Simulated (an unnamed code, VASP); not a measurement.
K: VASP beside the unnamed code

Contents of INCAR:

```
SYSTEM = K
PREC = Accurate ; ENCUT = 520
EDIFF = 1E-7 ; ISMEAR = 0
SIGMA = 0.1 ; LREAL = .False.
LASPH = .True. ; NELM = 80
ALGO = Normal ; ISIF = 2
LWAVE = .False. ; LCHARG = .False.
GGA = PE ; NBANDS = 36
```

The input KPOINTS:

```
Automatic mesh
0
Gamma
  3 3 3
  0 0 0
```

File POSCAR:

```
K
1.0
    8.0854615643      4.6681434107      2.1153627818
   -8.0854615643      4.6681434107      2.1153627818
    0.0000000000     -9.3362868213      2.1153627818
K
6
Direct
    0.5845000000      0.3510000000      0.2465000000
    0.2465000000      0.5845000000      0.3510000000
    0.3510000000      0.2465000000      0.5845000000
    0.4155000000      0.6490000000      0.7535000000
    0.7535000000      0.4155000000      0.6490000000
    0.6490000000      0.7535000000      0.4155000000
```

Input for the unnamed code:

```yaml
crystal:
  lattice:
    - [8.0854615643, 4.6681434107, 2.1153627818]
    - [-8.0854615643, 4.6681434107, 2.1153627818]
    - [0.0, -9.3362868213, 2.1153627818]
  atoms:
    - { symbol: K, position: [0.5845, 0.351, 0.2465] }
    - { symbol: K, position: [0.2465, 0.5845, 0.351] }
    - { symbol: K, position: [0.351, 0.2465, 0.5845] }
    - { symbol: K, position: [0.4155, 0.649, 0.7535] }
    - { symbol: K, position: [0.7535, 0.4155, 0.649] }
    - { symbol: K, position: [0.649, 0.7535, 0.4155] }
basis:
  ecutwfc: 420
kpoints:
  mp_grid: { grid: [3, 3, 3] }
hamiltonian:
  xc: pbe
scf:
  occupations: { method: gaussian, width: 0.1 }
  lower_state_search: "off"
output:
  forces: true
  stress: true
  eigenvalues: true
```

Alike in both runs: task single point; functional PBE; k mesh 3 × 3 × 3; occupations gaussian, width 0.1 eV; no spin polarisation.

```csv
,VASP,unnamed code
version,VASP 6.6.1,unnamed code
potentials or method,"VASP PAW PBE potentials, release 64 (K_sv), cutoff 520 eV","scalar-relativistic, plane waves, PAW"
valence electrons in the cell,54,54
```

VASP gave:

```
gap on the k mesh at the Fermi level (eV)                     : none
pressure (GPa)                                                : 1.1
traceless stress, the component that is largest in VASP (GPa) : -1.01
rms of the force components (eV/Å)                            : 0.701
```

Question: What did the unnamed code give for the same quantities?

Answer: gap on the k mesh at the Fermi level (eV): none; pressure (GPa): 1.1; traceless stress, the component that is largest in VASP (GPa): -1.01; rms of the force components (eV/Å): 0.697.

Atom by atom the forces differ by 0.003 eV/Å (rms over components). A gap of «none» marks a metal or a gap that the smearing closes.

The k mesh is coarse, so the values compare programs but aren't converged.
